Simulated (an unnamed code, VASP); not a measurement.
# SiRu in VASP and in the unnamed code

```
Ru Si
1.0
     2.91612    0.00000    0.00000
     0.00000    2.91612    0.00000
     0.00000    0.00000    2.91612
Ru Si
1 1
Direct
  0.00000 0.00000 0.00000
  0.50000 0.50000 0.50000
```

Alike in both runs: task single point; functional PBE; k mesh 9 × 9 × 9; occupations fermi-dirac, width 0.05 eV; no spin polarisation.

```csv
,VASP,unnamed code
version,VASP 6.6.1,unnamed code
potentials or method,"VASP PAW PBE potentials, release 64 (Ru_pv, Si)",unnamed-code PAW soft_1
plane-wave cutoff (eV),500,420
valence electrons in the cell,18,20
```

|  | VASP | unnamed code | unnamed code less VASP |
| --- | --- | --- | --- |
| gap on the k mesh at the Fermi level (eV) | none | none | - |
| pressure (GPa) | 5.8 | 5.8 | 0.00 |

A gap of «none» marks a metal or a gap that the smearing closes. VASP's potentials hold 18 valence electrons a cell and the unnamed code's 20, so a difference there can come from the potentials and not from the codes.

Run times:

- unnamed code: 0.97 s of wall time on 1 thread of an Intel Xeon at 2.3 GHz, started by `dft run input.yaml --threads 1 --pin off --max-ram 3584MiB --backend cpu --events-out ev --progress --plain --runs-dir out`.

Each run was timed once on a shared host, so it is rough. A time includes anything else that the run computed. The unnamed code was a development build. These times show the scale of the cost.
